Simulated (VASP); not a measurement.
Input of a VASP 6.6.1 run:

INCAR

```
SYSTEM = MgTe
PREC = Accurate ; ENCUT = 600
EDIFF = 1E-6 ; ISMEAR = -1
SIGMA = 0.05 ; LREAL = .FALSE.
LASPH = .TRUE. ; NELM = 120
ALGO = Normal ; ISIF = 2
LWAVE = .FALSE. ; LCHARG = .FALSE.
NBANDS = 11 ; GGA_COMPAT = .FALSE.
```

File KPOINTS:

```
regular mesh
0
G
  7 7 7
  0 0 0
```

POSCAR

```
MgTe
1.0
    0.0000000000      3.1852677366      3.1852677366
    3.1852677366      0.0000000000      3.1852677366
    3.1852677366      3.1852677366      0.0000000000
Te Mg
1 1
Direct
    0.2500000000      0.2500000000      0.2500000000
    0.0000000000      0.0000000000      0.0000000000
```

Potentials or basis: VASP PAW LDA potentials, release 64 (Te, Mg).

Launch:

```sh
$ cat potpaw_LDA.64/Te/POTCAR potpaw_LDA.64/Mg/POTCAR > POTCAR
$ mpirun -np 1 vasp_std > vasp.out
```

Problem. What does it give for the pressure?

Solution. -0.1 GPa.

Problem. What does it give for the band gap on the k mesh?

Solution. 2.40 eV, direct.

Caveat: spin-orbit coupling is left out, which moves the levels of the heavy elements. As with any semilocal functional, this LDA gap is likely too small.

Time and hardware: the LDA single point behind this (2 atoms in its input) took 24 s of wall time on one MPI rank of Intel Xeon 8259CL. The host was shared with other jobs.
